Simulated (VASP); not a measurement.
Write the native input for VASP 6.6.1 that does the following.

```
Task                               : single point
Functional                         : PBE0
Potentials or basis                : VASP PAW PBE potentials, release 64 (Na_pv, I)
Cutoff                             : 520 eV
k mesh                             : 6 × 6 × 6
Occupations                        : fermi-dirac, width 0.02 eV
Spin                               : no spin polarisation
Dipole correction                  : no
Grid for exact exchange (PRECFOCK) : Normal
Further INCAR settings             : ALGO = Normal; EDIFF = 1e-06; NBANDS = 14
Share of exact exchange            : 0.25
```

Crystal: NaI.

```
Na I
1.0
     0.00000    3.23344    3.23344
     3.23344    0.00000    3.23344
     3.23344    3.23344    0.00000
Na I
1 1
Direct
  0.00000 0.00000 0.00000
  0.50000 0.50000 0.50000
```

The input as run:

POSCAR

```
NaI
1.0
    0.0000000000      3.2334440900      3.2334440900
    3.2334440900      0.0000000000      3.2334440900
    3.2334440900      3.2334440900      0.0000000000
Na I
1 1
Direct
    0.0000000000      0.0000000000      0.0000000000
    0.5000000000      0.5000000000      0.5000000000
```

INCAR.step1

```
PREC = Accurate ; ENCUT = 520
EDIFF = 1E-5 ; ISMEAR = -1
SIGMA = 0.02 ; LREAL = F
LASPH = T ; NELM = 80
ALGO = Normal ; ISIF = 2
LWAVE = T ; LCHARG = F
NBANDS = 14 ; GGA = PE
```

INCAR.step2

```
PREC = Accurate ; ENCUT = 520
EDIFF = 1E-6 ; ISMEAR = -1
SIGMA = 0.02 ; LREAL = F
LASPH = T ; NELM = 80
ALGO = Normal ; ISIF = 2
LWAVE = F ; LCHARG = F
GGA = PE ; LHFCALC = T
AEXX = 0.25 ; PRECFOCK = Normal
NBANDS = 14 ; ISTART = 1
```

KPOINTS

```
Automatic mesh
0
Gamma
  6 6 6
```

Potentials or basis: VASP PAW PBE potentials, release 64 (Na_pv, I).

Command:

```bash
$ cat potpaw_PBE.64/Na_pv/POTCAR potpaw_PBE.64/I/POTCAR > POTCAR
$ cp INCAR.step1 INCAR
$ mpirun -np 1 vasp_std > vasp.out
$ cp INCAR.step2 INCAR
$ mpirun -np 1 vasp_std > vasp.out
```

It gave:

The pressure is 0.1 GPa and the band gap on the k mesh is 5.34 eV.

Caveat: the PAW data sets were made with another functional, which shifts forces and pressure a little; spin-orbit coupling is left out, which moves the levels of the heavy elements.

Wall time 56 min on 1 thread of Intel Xeon 8259CL, on a shared host, peak memory 0.24 GiB.
